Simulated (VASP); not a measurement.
Input of a VASP 6.6.1 run:

The input INCAR:

```
PREC     = Accurate       # precision mode
ENCUT    = 500            # plane-wave cutoff, eV
EDIFF    = 1E-6           # SCF threshold, eV
ISMEAR   = 0              # smearing method
SIGMA    = 0.01           # smearing width, eV
LREAL    = F              # projectors in reciprocal space
LASPH    = T              # aspherical terms in the spheres
NELM     = 120            # most SCF steps
ALGO     = Normal         # electronic algorithm
ISIF     = 2              # what is computed and relaxed
LWAVE    = F              # write WAVECAR
LCHARG   = T              # write CHGCAR
GGA      = CA             # functional
LELF     = T              # ELF
LVHAR    = T            
NBANDS   = 86             # bands
GGA_COMPAT= F
```

KPOINTS

```
Automatic mesh
0
Gamma
  2 2 2
```

Contents of POSCAR:

```
CsPb2Br5
1.0
   -4.2686130000      4.2686130000      7.7929530000
    4.2686130000     -4.2686130000      7.7929530000
    4.2686130000      4.2686130000     -7.7929530000
Cs Pb Br
2 4 10
Direct
    0.7500000000      0.7500000000      0.0000000000
    0.2500000000      0.2500000000      0.0000000000
    0.6674200000      0.8325800000      0.5000000000
    0.3325800000      0.1674200000      0.5000000000
    0.8325800000      0.3325800000      0.1651600000
    0.1674200000      0.6674200000      0.8348400000
    0.5000000000      0.5000000000      0.0000000000
    0.0000000000      0.0000000000      0.0000000000
    0.7198830000      0.5273880000      0.5000000000
    0.2801170000      0.4726120000      0.5000000000
    0.0273880000      0.2198830000      0.5000000000
    0.9726120000      0.7801170000      0.5000000000
    0.5273880000      0.0273880000      0.8075050000
    0.4726120000      0.9726120000      0.1924950000
    0.2198830000      0.7198830000      0.1924950000
    0.7801170000      0.2801170000      0.8075050000
```

Potentials or basis: VASP PAW LDA potentials, release 64 (Cs_sv, Pb_d, Br).

Launch:

```sh
$ cat potpaw_LDA.64/Cs_sv/POTCAR potpaw_LDA.64/Pb_d/POTCAR potpaw_LDA.64/Br/POTCAR > POTCAR
$ mpirun -np 1 vasp_std > vasp.out
```

**Question.** Estimate the pressure.

**Answer.** -2.5 GPa.

**Question.** What does it give for the largest force?

**Answer.** 0.213 eV/Å.

Stress tensor (GPa, compression positive):
```
-2.62  0.00  0.00
 0.00 -2.62  0.00
 0.00  0.00 -2.24
```

Run time: the LDA single point behind this (16 atoms in its input) needed 6.4 min on one MPI rank of Intel Xeon (Emerald Rapids). The host was shared with other jobs.
